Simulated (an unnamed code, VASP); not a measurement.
# One calculation of AlCr2C, two programs

```xyz
4
Lattice="3.8159 0.0000 0.0000 0.0000 3.8159 0.0000 0.0000 0.0000 3.5394" Properties=species:S:1:pos:R:3 pbc="T T T"
Al    1.9080    1.9080    0.0000
Cr    1.9080    0.0000    1.7697
Cr    0.0000    1.9080    1.7697
C     0.0000    0.0000    1.7697
```

Alike in both runs: functional PBE; k mesh 12 × 12 × 14; occupations gaussian, width 0.1 eV; no spin polarisation.

The unnamed code relaxed the structure, and its values are those at the end. VASP's run is a single point on that final structure, the one shown.

```csv
,VASP,unnamed code
version,VASP 6.6.1,unnamed code
potentials or method,"VASP PAW PBE potentials, release 64 (Al, Cr_pv, C)","scalar-relativistic, plane waves, PAW"
plane-wave cutoff (eV),520,420
valence electrons in the cell,31,35
```

```csv
,VASP,unnamed code,unnamed code less VASP
gap on the k mesh at the Fermi level (eV),none,none,-
pressure (GPa),0.0,0.0,+0.02
```

A gap of «none» marks a metal or a gap that the smearing closes. With one functional, cell and mesh, what is left measures potentials, basis and numerics. VASP's potentials hold 31 valence electrons a cell and the unnamed code's 35, so a difference there can come from the potentials and not from the codes.

How long it took:

|  | unnamed code | VASP |
| --- | --- | --- |
| wall time | 161 s | not given |
| run on | 1 thread | 1 core |
| processor | Intel Xeon at 2.5 GHz (Skylake/Cascade Lake) | Intel Xeon 8259CL |
| launch command | `dft run input.yaml --threads 1 --pin off --max-ram 2560MiB --backend cpu --events-out ev --progress --plain --runs-dir out` | `mpirun -np 1 vasp_std > vasp.out` |

Each time is that of a single run on a shared host, so it is rough. The unnamed code's time covers its whole relaxation, of 5 steps. The unnamed code was a development build. These times show the scale of the cost.
